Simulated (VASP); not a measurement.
Set up this calculation in VASP 6.6.1, as the native input.

| Item | Value |
| --- | --- |
| Task | single point |
| Functional | PBE |
| Potentials or basis | VASP PAW PBE potentials, release 64 (Gd) |
| Cutoff | 520 eV |
| k mesh | 11 × 11 × 11 |
| Occupations | fermi-dirac, width 0.05 eV |
| Spin | collinear spin, ferromagnetic start |
| Starting moments | [6.01] μB |
| Fixed moment | 6.01 μB |
| Dipole correction | no |
| Further INCAR settings | ALGO = Normal; EDIFF = 1e-06; NBANDS = 19 |

The structure of Gd lies in POSCAR:

```
Gd
1.0
    0.0000000000      2.5858190855      2.5858190855
    2.5858190855      0.0000000000      2.5858190855
    2.5858190855      2.5858190855      0.0000000000
Gd
1
Direct
    0.0000000000      0.0000000000      0.0000000000
```

This isn't the form of Gd at room conditions, which is hcp.

The input as run:

INCAR

```
PREC = Accurate
ENCUT = 520
EDIFF = 1E-6
ISMEAR = -1
SIGMA = 0.05
LREAL = F
LASPH = T
NELM = 150
ALGO = Normal
ISIF = 2
LWAVE = F
LCHARG = F
ISPIN = 2
MAGMOM = 6.01
LORBIT = 11
NUPDOWN = 6.01
LMAXMIX = 6
GGA = PE
NBANDS = 19
```

KPOINTS

```
Automatic mesh
0
Gamma
  11 11 11
```

Potentials or basis: VASP PAW PBE potentials, release 64 (Gd).

Command:

```sh
$ cat potpaw_PBE.64/Gd/POTCAR > POTCAR
$ mpirun -np 1 vasp_std > vasp.out
```

Results of the run:

```json
{"Pressure": "0.0 GPa", "Net moment": "6.01 μB per cell", "Site moments": "Gd +6.41 μB", "Valence electrons inside the program's atomic spheres": "Gd 15.22"}
```

Caveat: the total moment is fixed, so each spin has its own Fermi level and the state may be an excited one.

Run time: 68 s on 1 thread of AMD EPYC 9R45 96-Core Processor (Zen 5), with other jobs on the host, peak memory 0.19 GiB.
